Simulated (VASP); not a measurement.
Here is a VASP 6.6.1 calculation.

The input INCAR:

```
  PREC = Accurate
  ENCUT = 400
  EDIFF = 1E-6
  ISMEAR = 0
  SIGMA = 0.02
  LREAL = F
  LASPH = T
  NELM = 120
  ALGO = Normal
  ISIF = 2
  LWAVE = F
  LCHARG = T
  LDIPOL = T
  IDIPOL = 3
  DIPOL = 0.5 0.5 0.501
  GGA = PE
  IVDW = 12
  LELF = T
  LVHAR = T
  LVACPOTAV = T
  NBANDS = 18
  GGA_COMPAT = F
  NELMDL = -8
```

Contents of KPOINTS:

```
regular mesh
0
Gamma
  9 9 1
```

File POSCAR:

```
GaPH2
1.0
    3.7230000000      0.0000000000      0.0000000000
   -1.8615000000      3.2242125783      0.0000000000
    0.0000000000      0.0000000000     32.0000000000
Ga P H
1 1 2
Direct
    0.3333333333      0.6666666667      0.5118176570
    0.6666666667      0.3333333333      0.4886367597
    0.3333333333      0.6666666667      0.5579296116
    0.6666666667      0.3333333333      0.4465233616
```

Potentials or basis: VASP PAW PBE potentials, release 64 (Ga_d, P, H).

Run with:

```console
$ cat potpaw_PBE.64/Ga_d/POTCAR potpaw_PBE.64/P/POTCAR potpaw_PBE.64/H/POTCAR > POTCAR
$ mpirun -np 1 vasp_std > vasp.out
```

Predict the largest force.

1.775 eV/Å.

Predict the band gap on the k mesh.

2.85 eV.

Predict the dispersion energy per atom.

-0.100 eV.

Forces in eV/Å, atoms in the order of the input:
```
Ga   0.000  0.000 -0.364
P    0.000  0.000  0.811
H    0.000  0.000  1.328
H    0.000  0.000 -1.775
```

The PBE+D3(BJ) single point behind this (4 atoms in its input) took 64 s on one MPI rank of Intel Xeon 6975P-C (Granite Rapids). The host was shared with other jobs.
